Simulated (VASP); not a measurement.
Set up this calculation in VASP 6.6.1, as the native input.

- Task: single point
- Functional: PBE
- Potentials or basis: VASP PAW PBE potentials, release 64 (Zr_sv, S)
- Cutoff: 500 eV
- k mesh: 13 × 13 × 13
- Occupations: fermi-dirac, width 0.05 eV
- Spin: no spin polarisation
- Dipole correction: no
- Further INCAR settings: ALGO = Normal; EDIFF = 1e-06; NBANDS = 16

The structure of ZrS (zincblende type) lies in POSCAR:

```
ZrS
1.0
    0.0000000000      2.4238287896      2.4238287896
    2.4238287896      0.0000000000      2.4238287896
    2.4238287896      2.4238287896      0.0000000000
Zr S
1 1
Direct
    0.0000000000      0.0000000000      0.0000000000
    0.2500000000      0.2500000000      0.2500000000
```

These files were run (other wordings do the same):

INCAR

```
PREC = Accurate
ENCUT = 500
EDIFF = 1E-6
ISMEAR = -1
SIGMA = 0.05
LREAL = False
LASPH = True
NELM = 120
ALGO = Normal
ISIF = 2
LWAVE = False
LCHARG = False
GGA = PE
NBANDS = 16
GGA_COMPAT = False
```

KPOINTS

```
Automatic mesh
0
Gamma
  13 13 13
```

Potentials or basis: VASP PAW PBE potentials, release 64 (Zr_sv, S).

Launch:

```sh
$ cat potpaw_PBE.64/Zr_sv/POTCAR potpaw_PBE.64/S/POTCAR > POTCAR
$ mpirun -np 1 vasp_std > vasp.out
```

Results of the run:

| Item | Value |
| --- | --- |
| Pressure | 125.8 GPa |
| Band gap on the k mesh | zero (bands 9 and 10 overlap by 1.52 eV) |

Caveat: the cell stands under pressure.

Wall time 30 s on 1 thread of Intel Xeon 8481C, with other jobs on the host, peak memory 0.18 GiB.
